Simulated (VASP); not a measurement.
Crystal: Co2IrN3.

```
CELL_PARAMETERS angstrom
2.78177 0.00000 0.00000
-1.39089 2.40909 0.00000
0.00000 0.00000 16.03824
ATOMIC_POSITIONS crystal
Co 0.33333 0.66667 0.92800
Co 0.66667 0.33333 0.42800
Co 0.66667 0.33333 0.07200
Co 0.33333 0.66667 0.57200
Ir 0.00000 0.00000 0.25000
Ir 0.00000 0.00000 0.75000
N 0.00000 0.00000 0.50000
N 0.00000 0.00000 0.00000
N 0.33333 0.66667 0.36500
N 0.66667 0.33333 0.86500
N 0.66667 0.33333 0.63500
N 0.33333 0.66667 0.13500
```

| Item | Value |
| --- | --- |
| Program | VASP 6.6.1 |
| Task | relaxation of cell and atoms |
| Functional | PBE |
| Potentials or basis | VASP PAW PBE potentials, release 64 (Co, Ir, N) |
| Cutoff | 600 eV |
| k mesh | 6 × 6 × 1 |
| Occupations | gaussian, width 0.1 eV |
| Spin | no spin polarisation |

At the start: pressure 4.3 GPa; volume 8.96 Å³/atom.

**Question.** Where does the relaxation end?

**Answer.** Over 9 steps the energy falls by 18.8 meV/atom and the volume is 9.05 Å³/atom (+1.0 %); space group P6_3/mmc (No. 194, to 0.1 Å) before and after.

The path:
| step | energy change (eV) | largest force (eV/Å) | pressure (GPa) | volume (Å³) |
| --- | --- | --- | --- | --- |
| 1 | 0.0000 | 0.5719 | 4.34 | 107.48 |
| 2 | -0.0980 | 0.4697 | -6.36 | 111.29 |
| 3 | -0.1052 | 0.4941 | -4.32 | 110.49 |
| 4 | -0.2111 | 0.1548 | -1.93 | 109.41 |
| 5 | -0.2243 | 0.0485 | -0.62 | 108.93 |
| 6 | -0.2243 | 0.0614 | -0.70 | 108.89 |
| 7 | -0.2251 | 0.0537 | 0.56 | 108.39 |
| 8 | -0.2254 | 0.0452 | 0.17 | 108.57 |
| 9 | -0.2257 | 0.0224 | -0.10 | 108.60 |

Final structure:
```xyz
12
Lattice="2.7543 0.0000 0.0000 -1.3771 2.3853 0.0000 0.0000 0.0000 16.5312" Properties=species:S:1:pos:R:3 pbc="T T T"
Co    0.0000    1.5902   15.2704
Co    1.3771    0.7951    7.0048
Co    1.3771    0.7951    1.2608
Co    0.0000    1.5902    9.5264
Ir    0.0000    0.0000    4.1328
Ir    0.0000    0.0000   12.3984
N     0.0000    0.0000    8.2656
N     0.0000    0.0000    0.0000
N     0.0000    1.5902    5.9768
N     1.3771    0.7951   14.2424
N     1.3771    0.7951   10.5544
N     0.0000    1.5902    2.2888
```

Caveat: the k points lie up to 0.44 Å⁻¹ apart in the final cell; the run has no spin polarisation.

Timing: the PBE cell relaxation behind this (12 atoms in its input) took 5 min of wall time on one MPI rank of Intel Xeon 6975P-C (Granite Rapids). Command: `mpirun -np 1 vasp_std > vasp.out`. The host was shared with other jobs.
